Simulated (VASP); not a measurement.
Input of a VASP 6.6.1 run:

Contents of INCAR:

```
  PREC = Accurate
  ENCUT = 500
  EDIFF = 1E-6
  ISMEAR = 0
  SIGMA = 0.2
  LREAL = F
  LASPH = T
  NELM = 120
  ALGO = Normal
  ISIF = 2
  LWAVE = F
  LCHARG = F
  GGA = PE
  NBANDS = 34
  GGA_COMPAT = F
```

File KPOINTS:

```
regular mesh
0
Gamma
  3 3 3
```

The input POSCAR:

```
RbAg4
1.0
    5.9154268404      0.0000000000      0.0000000000
    0.0000000000      5.9154268404      0.0000000000
    0.0000000000      0.0000000000      5.9154268404
Rb Ag
1 4
Direct
    0.5000000000      0.5000000000      0.5000000000
    0.0000000000      0.5000000000      0.5000000000
    0.5000000000      0.0000000000      0.5000000000
    0.5000000000      0.5000000000      0.0000000000
    0.0000000000      0.0000000000      0.0000000000
```

Potentials or basis: VASP PAW PBE potentials, release 64 (Rb_sv, Ag).

Command:

```bash
$ cat potpaw_PBE.64/Rb_sv/POTCAR potpaw_PBE.64/Ag/POTCAR > POTCAR
$ mpirun -np 1 vasp_std > vasp.out
```

(1) Predict the pressure.

(2) Predict the band gap on the k mesh.

Answers

(1) 0.2 GPa.

(2) zero (an odd number of electrons rules out a gap without spin polarisation).

Cost: the PBE single point behind this (5 atoms in its input) took 40 s on one MPI rank of Intel Xeon 8481C. The host was shared, so the time is rough.
